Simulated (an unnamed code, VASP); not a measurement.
**HfH2: VASP beside the unnamed code**

```xyz
3
Lattice="-1.7035 1.7035 2.1360 1.7035 -1.7035 2.1360 1.7035 1.7035 -2.1360" Properties=species:S:1:pos:R:3 pbc="T T T"
Hf    0.0000    0.0000    0.0000
H     0.0000    1.7035    1.0680
H     1.7035    0.0000    1.0680
```

Change from the starting cell: volume scaled by 0.94, crystal datasets.

Alike in both runs: task electric field gradients; functional LDA; k mesh 12 × 12 × 12; occupations fermi-dirac, width 0.03 eV; no spin polarisation.

```csv
,VASP,unnamed code
version,VASP 6.6.1,unnamed code
potentials or method,"VASP PAW LDA potentials, release 64 (Hf_pv, H), cutoff 520 eV","all-electron PAW with datasets made for the crystal, scalar-relativistic"
```

```csv
,VASP,unnamed code,unnamed code less VASP
pressure (GPa),0.8,0.8,+0.07
"traceless stress, the component that is largest in VASP (GPa)",-1.54,-1.54,0.000
size of Vzz on the site where it differs most (V/Å²),27.4,36.6,+9.12
```

LDA's correlation is that of Perdew and Zunger in VASP and of Perdew and Wang (1992) in the unnamed code. The unnamed code ran all-electron here, and VASP with PAW potentials.

Spin-orbit coupling is off throughout.

Run times:

- unnamed code: 23 s of wall time on 1 thread of an Arm Neoverse V2, started by `dft run input.yaml --threads 1 --pin off --max-ram 4096MiB --backend cpu --events-out ev --progress --plain --runs-dir out`.

Each time is that of a single run on a shared host, so it is rough. A run may also have computed things that aren't shown. The unnamed code was a development build. These times show the scale of the cost.
